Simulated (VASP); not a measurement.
Here is a VASP 6.6.1 calculation.

Contents of INCAR:

```
PREC = Accurate
ENCUT = 600
EDIFF = 1E-6
ISMEAR = 0
SIGMA = 0.1
LREAL = F
LASPH = T
NELM = 200
ALGO = Normal
ISIF = 2
LWAVE = F
LCHARG = T
GGA = PE
LELF = T
LVHAR = T
NBANDS = 27
GGA_COMPAT = F
LMAXMIX = 6
```

File KPOINTS:

```
regular mesh
0
Gamma
  12 12 8
```

File POSCAR:

```
Tm2CdC2
1.0
    4.5559293950      0.0000000000      0.0000000000
   -2.2779646975      3.9455505939      0.0000000000
    0.0000000000      0.0000000000      5.5075712599
Tm Cd C
2 1 2
Direct
    0.3333333333      0.6666666667      0.0000000000
    0.6666666667      0.3333333333      0.0000000000
    0.0000000000      0.0000000000      0.5000000000
    0.0000000000      0.0000000000      0.1259082362
    0.0000000000      0.0000000000      0.8740917638
```

Potentials or basis: VASP PAW PBE potentials, release 64 (Tm_3, Cd, C), 4f in core.

Command:

```sh
$ cat potpaw_PBE.64/Tm_3/POTCAR potpaw_PBE.64/Cd/POTCAR potpaw_PBE.64/C/POTCAR > POTCAR
$ mpirun -np 1 vasp_std > vasp.out
```

Q: What does it give for the largest force?

A: 0.052 eV/Å.

Q: Estimate the band gap on the k mesh.

A: Zero (bands 19 and 20 overlap by 1.19 eV).

Q: Estimate the pressure.

A: 0.8 GPa.

Forces on the atoms (eV/Å):
```
Tm   0.000  0.000  0.000
Tm   0.000  0.000  0.000
Cd   0.000  0.000  0.000
C    0.000  0.000 -0.052
C    0.000  0.000  0.052
```

Caveat: spin-orbit coupling is left out, which moves the levels of the heavy elements; the 4f electrons are frozen in the core, so they carry no moment and show no levels. Spin polarisation is off, so any magnetic state and its effect on volume and gap are missing.

Timing: the PBE single point behind this (5 atoms in its input) needed 4.1 min of wall time on one MPI rank of Intel Xeon Platinum 8488C (Sapphire Rapids). The host was shared with other jobs, which can slow a run.
